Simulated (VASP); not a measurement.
# PbSe2 (P4_2/mnm) in VASP: a series of runs, part 2 of 2

VASP 6.6.1.

### Step 3. Single point, r2SCAN (30.04 Å³/atom)

This run uses another cell than the first one, of 30.04 Å³/atom.

Input file POSCAR:

```
PbSe2
1.0
    6.5560596284      0.0000000000      0.0000000000
    0.0000000000      6.5560596284      0.0000000000
    0.0000000000      0.0000000000      4.1934770081
Pb Se
2 4
Direct
    0.0000000000      0.0000000000      0.0000000000
    0.5000000000      0.5000000000      0.5000000000
    0.3034964799      0.3034964799      0.0000000000
    0.1965035201      0.8034964799      0.5000000000
    0.8034964799      0.1965035201      0.5000000000
    0.6965035201      0.6965035201      0.0000000000
```

Input file INCAR.step1:

```
SYSTEM = PbSe2
  ALGO = Normal
  EDIFF = 1E-5
  ENCUT = 550
  GGA = PE
  GGA_COMPAT = .FALSE.
  ISMEAR = -1
  LASPH = .TRUE.
  LCHARG = .FALSE.
  LREAL = .FALSE.
  LWAVE = .TRUE.
  NBANDS = 35
  NELM = 120
  PREC = Accurate
  SIGMA = 0.02
```

Input file INCAR.step2:

```
SYSTEM = PbSe2
  ALGO = Normal
  EDIFF = 1E-6
  ENCUT = 550
  GGA_COMPAT = .FALSE.
  ISIF = 2
  ISMEAR = -1
  ISTART = 1
  LASPH = .TRUE.
  LCHARG = .FALSE.
  LMIXTAU = .TRUE.
  LREAL = .FALSE.
  LWAVE = .FALSE.
  METAGGA = R2SCAN
  NBANDS = 35
  NELM = 120
  PREC = Accurate
  SIGMA = 0.02
```

Input file KPOINTS:

```
k-points
0
G
  4 4 6
  0 0 0
```

Potentials or basis: VASP PAW PBE potentials, release 64 (Pb_d, Se).

Command:

```
$ cat potpaw_PBE.64/Pb_d/POTCAR potpaw_PBE.64/Se/POTCAR > POTCAR
$ cp INCAR.step1 INCAR
$ mpirun -np 1 vasp_std > vasp.out
$ cp INCAR.step2 INCAR
$ mpirun -np 1 vasp_std > vasp.out
```

OUTCAR:

```text
SYSTEM = PbSe2
   EDIFF = 1E-6
   ENCUT = 550
   ISIF = 2
   ISMEAR = -1
   ISTART = 1
   LASPH = .TRUE.
   LREAL = .FALSE.
   METAGGA = R2SCAN
   NELM = 120
   PREC = Accurate

 ion  position               nearest neighbor table
   1  0.000  0.000  0.000-   4 2.78   5 2.78   4 2.78   5 2.78   3 2.81   6 2.81
   2  0.500  0.500  0.500-   3 2.78   6 2.78   3 2.78   6 2.78   5 2.81   4 2.81
   3  0.303  0.303  0.000-   2 2.78   2 2.78   1 2.81
   4  0.197  0.803  0.500-   1 2.78   1 2.78   2 2.81
   5  0.803  0.197  0.500-   1 2.78   1 2.78   2 2.81
   6  0.697  0.697  0.000-   2 2.78   2 2.78   1 2.81

  LATTYP: Found a simple tetragonal cell.
 ALAT       =     6.5560596284
 C/A-ratio  =     0.6396337504

  Lattice vectors:

 A1 = (   6.5560596284,   0.0000000000,   0.0000000000)
 A2 = (   0.0000000000,   6.5560596284,   0.0000000000)
 A3 = (   0.0000000000,   0.0000000000,   4.1934770081)

Analysis of symmetry for initial positions (statically):
=====================================================================
 Subroutine PRICEL returns:
 Original cell was already a primitive cell.

 Routine SETGRP: Setting up the symmetry group for a
 simple tetragonal supercell.

 Subroutine GETGRP returns: Found 16 space group operations
 (whereof  8 operations were pure point group operations)
 out of a pool of 16 trial point group operations.

The static configuration has the point symmetry D_2h.
 The point group associated with its full space group is D_4h.

Analysis of symmetry for dynamics (positions and initial velocities):
=====================================================================
 Subroutine PRICEL returns:
 Original cell was already a primitive cell.

 Routine SETGRP: Setting up the symmetry group for a
 simple tetragonal supercell.
[... 129 lines left out ...]
   EFERMI_NEDOS =   21; number of points for ismear=-14 and -15
   IALGO  =     38    algorithm
   IMIX   =      4    mixing-type and parameters
     AMIX     =   0.40;   BMIX     =  1.00
     AMIX_MAG =   1.60;   BMIX_MAG =  1.00
  volume/ion in A,a.u.               =      30.04       202.72
  Fermi-wavevector in a.u.,A,eV,Ry     =   1.081739  2.044191 15.920991  1.170160
  Thomas-Fermi vector in A             =   2.217763
   LORBIT       =      0    0 simple, 1 ext, 2 COOP (PROOUT), +10 PAW based schemes
   METAGGA = R2SCAN    functional components
   LHFCALC =     F    Hartree Fock is set to
   AEXX    =    0.0000 exact exchange contribution
   IVDW    =     0    specifies the selected vdW correction
   LEPSILON=     F    determine dielectric tensor
   LRPA    =     F    only Hartree local field effects (RPA)
 non-spin polarized calculation
  energy-cutoff  :      550.00
  volume of cell :      180.24
 maximum number of plane-waves:      5308
   NGX = 25   NGY = 25   NGZ = 17

 number of electron      51.9999988 magnetization

 Free energy of the ion-electron system (eV)
  ---------------------------------------------------
  ext. energy  EPLUGINS =         0.00000000
  ---------------------------------------------------
  free energy    TOTEN  =      -169.56361097 eV

  energy without entropy =     -169.56038724  energy(sigma->0) =     -169.56199910

 E-fermi :   2.6114     XC(G=0):  -9.4011

 val. band max:        2.6102614446   @ k =   0.2500   0.2500   0.1667
 cond. band min:       2.6884653792   @ k =   0.2500   0.2500   0.1667
 fundamental gap:      0.0782039346
 Fermi energy:         2.6114472016

 k-point     1 :       0.0000    0.0000    0.0000
  band No.  band energies     occupation
      1     -14.8379      2.00000
      2     -14.7097      2.00000
      3     -14.6571      2.00000
      4     -14.6571      2.00000
      5     -14.5807      2.00000
      6     -14.5692      2.00000
[... 901 lines left out ...]
     34      10.1187      0.00000
     35      10.2627      0.00000

------------------------ aborting loop because EDIFF is reached ----------------------------------------

  FORCE on cell =-STRESS in cart. coord.  units (eV):
  Direction    XX          YY          ZZ          XY          YZ          ZX
  --------------------------------------------------------------------------------------
  -------------------------------------------------------------------------------------
  Total        1.6588682      1.6588682      1.9640034     -0.0000000      0.0000000      0.0000000
  in kB       14.7455990     14.7455990     17.4579306     -0.0000000      0.0000000      0.0000000
  external PRESSURE =      15.6497095 kB  Pullay stress =       0.0000000 kB

 VOLUME and BASIS-vectors are now :
 -----------------------------------------------------------------------------
  energy-cutoff  :      550.00
  volume of cell :      180.24
      direct lattice vectors                 reciprocal lattice vectors
     6.556059628  0.000000000  0.000000000     0.152530644  0.000000000  0.000000000
     0.000000000  6.556059628  0.000000000     0.000000000  0.152530644  0.000000000
     0.000000000  0.000000000  4.193477008     0.000000000  0.000000000  0.238465597

 POSITION                                       TOTAL-FORCE (eV/Angst)
 -----------------------------------------------------------------------------------
      0.00000      0.00000      0.00000         0.000000      0.000000      0.000000
      3.27803      3.27803      2.09674         0.000000      0.000000      0.000000
      1.98974      1.98974      0.00000        -0.042430     -0.042430      0.000000
      1.28829      5.26777      2.09674         0.042430     -0.042430      0.000000
      5.26777      1.28829      2.09674        -0.042430      0.042430      0.000000
      4.56632      4.56632      0.00000         0.042430      0.042430      0.000000
 -----------------------------------------------------------------------------------
    total drift:                                0.000000      0.000000      0.000000

  FREE ENERGIE OF THE ION-ELECTRON SYSTEM (eV)
  ---------------------------------------------------
  free  energy   TOTEN  =      -169.5636109715 eV

  energy  without entropy=     -169.5603872354  energy(sigma->0) =     -169.56199910
```

Wall time 8.3 min (1 thread of Oxide Virtual Turin-like, shared host); peak memory 0.35 GiB.

Results:

* Free energy: -169.5636 eV
* Pressure: 1.6 GPa
* Largest force: 0.060 eV/Å
* Band gap on the k mesh: zero (bands 26 and 27 overlap by 0.06 eV)

Forces in eV/Å, atoms in the order of the input:
```
Pb   0.000  0.000  0.000
Pb   0.000  0.000  0.000
Se  -0.042 -0.042  0.000
Se   0.042 -0.042  0.000
Se  -0.042  0.042  0.000
Se   0.042  0.042  0.000
```

Caveat: the structure was generated, so it needn't be the stable form of PbSe2; semilocal functionals underestimate gaps, and a narrow one can read as zero; the PAW data sets were made with another functional, which shifts forces and pressure a little; spin-orbit coupling is left out, which moves the levels of the heavy elements.

### Step 4. Single point, r2SCAN

This run uses another cell than the first one, of 30.97 Å³/atom.

Changes to POSCAR since step 3:

```diff
@@ -2,5 +2,5 @@
 1.0
-    6.5560596284      0.0000000000      0.0000000000
-    0.0000000000      6.5560596284      0.0000000000
-    0.0000000000      0.0000000000      4.1934770081
+    6.6229628169      0.0000000000      0.0000000000
+    0.0000000000      6.6229628169      0.0000000000
+    0.0000000000      0.0000000000      4.2362705455
 Pb Se
```

Input file INCAR.step1:

```
ALGO = Normal
EDIFF = 1E-5
ENCUT = 550
GGA = PE
GGA_COMPAT = False
ISMEAR = -1
LASPH = True
LCHARG = False
LREAL = False
LWAVE = True
NBANDS = 35
NELM = 120
PREC = Accurate
SIGMA = 0.02
```

Input file INCAR.step2:

```
ALGO = Normal
EDIFF = 1E-6
ENCUT = 550
GGA_COMPAT = False
ISIF = 2
ISMEAR = -1
ISTART = 1
LASPH = True
LCHARG = True
LELF = True
LMIXTAU = True
LREAL = False
LVHAR = True
LWAVE = False
METAGGA = R2SCAN
NBANDS = 35
NELM = 120
PREC = Accurate
SIGMA = 0.02
```

Input file KPOINTS:

```
k-points
0
Gamma
  4 4 6
```

Command:

```
$ cat potpaw_PBE.64/Pb_d/POTCAR potpaw_PBE.64/Se/POTCAR > POTCAR
$ cp INCAR.step1 INCAR
$ mpirun -np 1 vasp_std > vasp.out
$ cp INCAR.step2 INCAR
$ mpirun -np 1 vasp_std > vasp.out
```

Wall time 15 min (1 thread of Oxide Virtual Turin-like, shared host); peak memory 0.38 GiB.

It converged, with:

- Free energy: -169.5919 eV
- Pressure: 0.1 GPa
- Band gap on the k mesh: zero (bands 26 and 27 overlap by 0.02 eV)

Forces on the atoms (eV/Å):
```
Pb   0.000  0.000  0.000
Pb   0.000  0.000  0.000
Se  -0.002 -0.002  0.000
Se   0.002 -0.002  0.000
Se  -0.002  0.002  0.000
Se   0.002  0.002  0.000
```

Levels at points of the mesh, in eV from the Fermi level:
| k point | band 22 | band 23 | band 24 | band 25 | band 26 | band 27 | band 28 | band 29 | band 30 | band 31 |
| --- | --- | --- | --- | --- | --- | --- | --- | --- | --- | --- |
| (0.00, 0.00, 0.00) | -1.00 | -0.61 | -0.61 | -0.11 | -0.11 | 0.49 | 1.10 | 3.06 | 3.06 | 3.94 |
| (0.50, 0.00, 0.00) | -1.44 | -0.51 | -0.51 | -0.16 | -0.16 | 0.26 | 0.26 | 3.71 | 3.71 | 4.98 |
| (0.50, 0.50, 0.00) | -1.23 | -0.67 | -0.67 | -0.57 | -0.57 | 0.36 | 0.36 | 4.14 | 4.14 | 5.46 |
| (0.00, 0.00, 0.50) | -2.15 | -0.98 | -0.98 | -0.80 | -0.80 | 0.68 | 0.68 | 5.74 | 5.74 | 6.71 |
| (0.50, 0.00, 0.50) | -1.39 | -0.51 | -0.51 | -0.26 | -0.26 | 1.24 | 1.24 | 3.13 | 3.13 | 6.19 |
| (0.50, 0.50, 0.50) | -2.08 | -0.49 | -0.49 | -0.38 | -0.38 | 0.22 | 0.22 | 5.33 | 5.33 | 5.41 |

Caveat: the structure was generated, so it needn't be the stable form of PbSe2; semilocal functionals underestimate gaps, and a narrow one can read as zero; the PAW data sets were made with another functional, which shifts forces and pressure a little; spin-orbit coupling is left out, which moves the levels of the heavy elements.

### Step 5. Single point, r2SCAN

This run uses another cell than the first one, of 30.97 Å³/atom.

POSCAR is that of step 4.

Input file INCAR.step1:

```
SYSTEM = PbSe2
PREC = Accurate ; ENCUT = 550
ISMEAR = -1 ; SIGMA = 0.02
LREAL = .FALSE. ; LASPH = .TRUE.
NELM = 120 ; NBANDS = 35
GGA = PE ; ALGO = Normal
EDIFF = 1E-5 ; LWAVE = .TRUE.
LCHARG = .FALSE. ; GGA_COMPAT = .FALSE.
```

Input file INCAR.step2:

```
SYSTEM = PbSe2
PREC = Accurate ; ENCUT = 550
EDIFF = 1E-6 ; ISMEAR = -1
SIGMA = 0.02 ; LREAL = .FALSE.
LASPH = .TRUE. ; NELM = 120
ALGO = Normal ; ISIF = 2
LWAVE = .FALSE. ; LCHARG = .FALSE.
METAGGA = R2SCAN ; LMIXTAU = .TRUE.
NBANDS = 35 ; ISTART = 1
GGA_COMPAT = .FALSE.
```

Input file KPOINTS:

```
Automatic mesh
0
G
  4 4 6
  0 0 0
```

Command:

```
$ cat potpaw_PBE.64/Pb_d/POTCAR potpaw_PBE.64/Se/POTCAR > POTCAR
$ cp INCAR.step1 INCAR
$ mpirun -np 1 vasp_std > vasp.out
$ cp INCAR.step2 INCAR
$ mpirun -np 1 vasp_std > vasp.out
```

It took 12 min on 1 thread of Oxide Virtual Turin-like, shared host; peak memory 0.38 GiB.

The run converged. Its results:

- Free energy: -169.5919 eV
- Pressure: 0.1 GPa
- Band gap on the k mesh: zero (bands 26 and 27 overlap by 0.02 eV)

Forces in eV/Å, atoms in the order of the input:
```
Pb   0.000  0.000  0.000
Pb   0.000  0.000  0.000
Se  -0.002 -0.002  0.000
Se   0.002 -0.002  0.000
Se  -0.002  0.002  0.000
Se   0.002  0.002  0.000
```

Levels at points of the mesh, in eV from the Fermi level:
```tsv
k point	band 22	band 23	band 24	band 25	band 26	band 27	band 28	band 29	band 30	band 31
(0.00, 0.00, 0.00)	-1.00	-0.61	-0.61	-0.11	-0.11	0.49	1.10	3.06	3.06	3.94
(0.50, 0.00, 0.00)	-1.44	-0.51	-0.51	-0.16	-0.16	0.26	0.26	3.71	3.71	4.98
(0.50, 0.50, 0.00)	-1.23	-0.67	-0.67	-0.57	-0.57	0.36	0.36	4.14	4.14	5.46
(0.00, 0.00, 0.50)	-2.15	-0.98	-0.98	-0.80	-0.80	0.68	0.68	5.74	5.74	6.71
(0.50, 0.00, 0.50)	-1.39	-0.51	-0.51	-0.26	-0.26	1.24	1.24	3.13	3.13	6.19
(0.50, 0.50, 0.50)	-2.08	-0.49	-0.49	-0.38	-0.38	0.22	0.22	5.33	5.33	5.41
```

Caveat: the structure was generated, so it needn't be the stable form of PbSe2; semilocal functionals underestimate gaps, and a narrow one can read as zero; the PAW data sets were made with another functional, which shifts forces and pressure a little; spin-orbit coupling is left out, which moves the levels of the heavy elements.

### Step 6. Summary

```tsv
cell	gap on the mesh (eV)	pressure (GPa)	largest force (eV/Å)
a = 6.488, b = 6.488, c = 4.150 Å, 6 atoms	none	3.4	0.12
a = 6.556, b = 6.556, c = 4.193 Å, 6 atoms	none	1.6	0.06
a = 6.623, b = 6.623, c = 4.236 Å, 6 atoms	none	0.1	-
```

Alike in all rows: task single point; level r2SCAN; potentials or basis VASP PAW PBE potentials, release 64 (Pb_d, Se); no spin polarisation; k mesh 4 × 4 × 6; cutoff (eV) 550; smearing fermi-dirac 0.02 eV.

Caveats: the structure was generated, so it needn't be the stable form of PbSe2; semilocal functionals underestimate gaps, and a narrow one can read as zero; the PAW data sets were made with another functional, which shifts forces and pressure a little; spin-orbit coupling is left out, which moves the levels of the heavy elements; the cell stands under pressure (at least some runs).

Absolute energies hang on the potentials; compare differences alone.

The gap in the log of VASP goes by the Fermi energy; the results here count the filled bands.